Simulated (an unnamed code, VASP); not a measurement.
## One calculation of Br, two programs

POSCAR

```
Br
1.0
    3.3632500000     -2.3225500000      0.0000000000
    3.3632500000      2.3225500000      0.0000000000
    0.0000000000      0.0000000000      8.7023000000
Br
4
Direct
    0.3651000000      0.6349000000      0.3901000000
    0.1349000000      0.8651000000      0.8901000000
    0.6349000000      0.3651000000      0.6099000000
    0.8651000000      0.1349000000      0.1099000000
```

Contents of INCAR.step1:

```
SYSTEM = Br
PREC = Accurate ; ENCUT = 520
EDIFF = 1E-5 ; ISMEAR = -1
SIGMA = 0.05 ; LREAL = .False.
LASPH = .True. ; NELM = 80
ALGO = Normal ; ISIF = 2
LWAVE = .True. ; NBANDS = 22
GGA = PE
```

Contents of INCAR.step2:

```
SYSTEM = Br
PREC = Accurate ; ENCUT = 520
EDIFF = 1E-7 ; ISMEAR = -1
SIGMA = 0.05 ; LREAL = .False.
LASPH = .True. ; NELM = 80
ALGO = Normal ; ISIF = 2
LWAVE = .False. ; LCHARG = .True.
GGA = PE ; LHFCALC = .True.
AEXX = 0.25 ; PRECFOCK = Normal
LELF = .True. ; LVHAR = .True.
NBANDS = 22 ; ISTART = 1
```

KPOINTS

```
regular mesh
0
Gamma
  4 4 2
  0 0 0
```

Contents of input.yaml:

```yaml
crystal:
  lattice:
    - [3.36325, -2.32255, 0.0]
    - [3.36325, 2.32255, 0.0]
    - [0.0, 0.0, 8.7023]
  atoms:
    - { symbol: Br, position: [0.3651, 0.6349, 0.3901] }
    - { symbol: Br, position: [0.1349, 0.8651, 0.8901] }
    - { symbol: Br, position: [0.6349, 0.3651, 0.6099] }
    - { symbol: Br, position: [0.8651, 0.1349, 0.1099] }
hamiltonian:
  xc: pbe0
  pseudopotentials: { kind: paw }
kpoints:
  mp_grid: { grid: [4, 4, 2] }
  band_path:
    path:
      - [[0.0, 0.0, 0.0], [0.3692207505, -0.3692207505, 0.0], [0.0, -0.5, 0.0], [0.0, -0.5, -0.5], [0.3692207505, -0.3692207505, -0.5], [0.0, 0.0, -0.5], [0.0, 0.0, 0.0], [-0.5, -0.5, 0.0], [-0.3692207505, -0.6307792495, 0.0], [-0.3692207505, -0.6307792495, -0.5], [-0.5, -0.5, -0.5], [-0.5, -0.5, 0.0]]
      - [[0.0, 0.0, -0.5], [-0.5, -0.5, -0.5]]
    npoints: 4
scf:
  occupations: { method: fermi_dirac, width: 0.05 }
  n_extra_bands: 10
output:
  forces: true
  stress: true
  eigenvalues: true
  fatbands: false
  write_density: true
  write_potential: true
  elf: true
  volumetric_format: npy
```

Alike in both runs: functional PBE0; k mesh 4 × 4 × 2; occupations fermi-dirac, width 0.05 eV; no spin polarisation.

|  | VASP | unnamed code |
| --- | --- | --- |
| version | VASP 6.6.1 | unnamed code |
| potentials or method | VASP PAW PBE potentials, release 64 (Br) | unnamed-code PAW |
| plane-wave cutoff (eV) | 520 | 420 |
| valence electrons in the cell | 28 | 28 |
| task | single point | band structure |

VASP gave:

* gap on the k mesh at the Fermi level (eV): 3.86
* least direct gap on the mesh (eV): 3.99
* pressure (GPa): 0.7
* traceless stress, the component that is largest in VASP (GPa): 0.22
* rms of the force components (eV/Å): 0.082

Problem. Estimate the unnamed code's values.

Solution. gap on the k mesh at the Fermi level (eV): 3.84; least direct gap on the mesh (eV): 3.97; pressure (GPa): 0.8; traceless stress, the component that is largest in VASP (GPa): 0.16; rms of the force components (eV/Å): 0.089.

Atom by atom the forces differ by 0.007 eV/Å (rms over components). With one functional, cell and mesh, what is left measures potentials, basis and numerics.

Run times:

|  | VASP | unnamed code |
| --- | --- | --- |
| wall time | not given | 186 s |
| run on | 1 core | 2 threads |
| processor | Intel Xeon 8259CL | Intel Xeon Platinum 8488C (Sapphire Rapids) |
| launch command | `mpirun -np 1 vasp_std > vasp.out` | `dft run input.yaml --threads 2 --pin off --max-ram 5632MiB --backend cpu --events-out ev --progress --plain --runs-dir out` |

Each run was timed once on a shared host, so it is rough. A run may also have computed things that aren't shown. The unnamed code was a development build. These times show the scale of the cost.
